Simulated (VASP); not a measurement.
Crystal: ScGa5S.

```
Sc Ga S
1.0
     4.00000    0.00000    0.00000
     0.00000    4.00000    0.00000
     0.00000    0.00000    8.00000
Sc Ga S
1 5 1
Direct
  0.00000 0.00000 0.00000
  0.00000 0.00000 0.50000
  0.00000 0.50000 0.27000
  0.00000 0.50000 0.73000
  0.50000 0.00000 0.73000
  0.50000 0.00000 0.27000
  0.50000 0.50000 0.00000
```

| Item | Value |
| --- | --- |
| Program | VASP 6.6.1 |
| Task | relaxation of cell and atoms |
| Functional | PBE |
| Potentials or basis | VASP PAW PBE potentials, release 64 (Sc_sv, Ga_d, S) |
| Cutoff | 600 eV |
| k mesh | 4 × 4 × 2 |
| Occupations | gaussian, width 0.2 eV |
| Spin | no spin polarisation |

At the start: pressure 2.8 GPa; volume 18.29 Å³/atom.

Question: Where does the relaxation end?

Answer: Over 12 steps the energy falls by 119.3 meV/atom and the volume is 19.85 Å³/atom (+8.6 %); space group P4/mmm (No. 123, to 0.1 Å) before and after.

Step by step:
| step | energy change (eV) | largest force (eV/Å) | pressure (GPa) | volume (Å³) |
| --- | --- | --- | --- | --- |
| 1 | 0.0000 | 0.4012 | 2.80 | 128.00 |
| 2 | -0.2353 | 0.2007 | -0.36 | 133.93 |
| 3 | -0.3442 | 0.0472 | -3.68 | 142.80 |
| 4 | -0.5234 | 0.0139 | -3.12 | 141.28 |
| 5 | -0.6747 | 0.0239 | -2.22 | 139.07 |
| 6 | -0.8044 | 0.0236 | 2.19 | 133.80 |
| 7 | -0.8014 | 0.0221 | 0.13 | 135.78 |
| 8 | -0.8153 | 0.0254 | 1.22 | 134.72 |
| 9 | -0.8150 | 0.0253 | 1.40 | 134.53 |
| 10 | -0.8292 | 0.0349 | 0.90 | 136.97 |
| 11 | -0.8293 | 0.0344 | 0.84 | 137.16 |
| 12 | -0.8349 | 0.0317 | -0.27 | 138.97 |

Final structure:
```xyz
7
Lattice="3.6840 0.0000 0.0000 0.0000 3.6840 0.0000 0.0000 0.0000 10.2397" Properties=species:S:1:pos:R:3 pbc="T T T"
Sc    0.0000    3.6840    0.0000
Ga    0.0000    3.6840    5.1198
Ga    0.0000    1.8420    2.8997
Ga    0.0000    1.8420    7.3400
Ga    1.8420    0.0000    7.3400
Ga    1.8420    0.0000    2.8997
S     1.8420    1.8420    0.0000
```

Caveat: the k points lie up to 0.43 Å⁻¹ apart in the final cell, too coarse for converged energies and pressures of a metal; a cell axis changed by over 15 % at a fixed basis, so the end point is rough.

Run time: the PBE cell relaxation behind this (7 atoms in its input) needed 14 min of wall time on one MPI rank of Intel Xeon Platinum 8375C (Ice Lake). The command was `mpirun -np 1 vasp_std > vasp.out`. The host was shared with other jobs, which can slow a run.
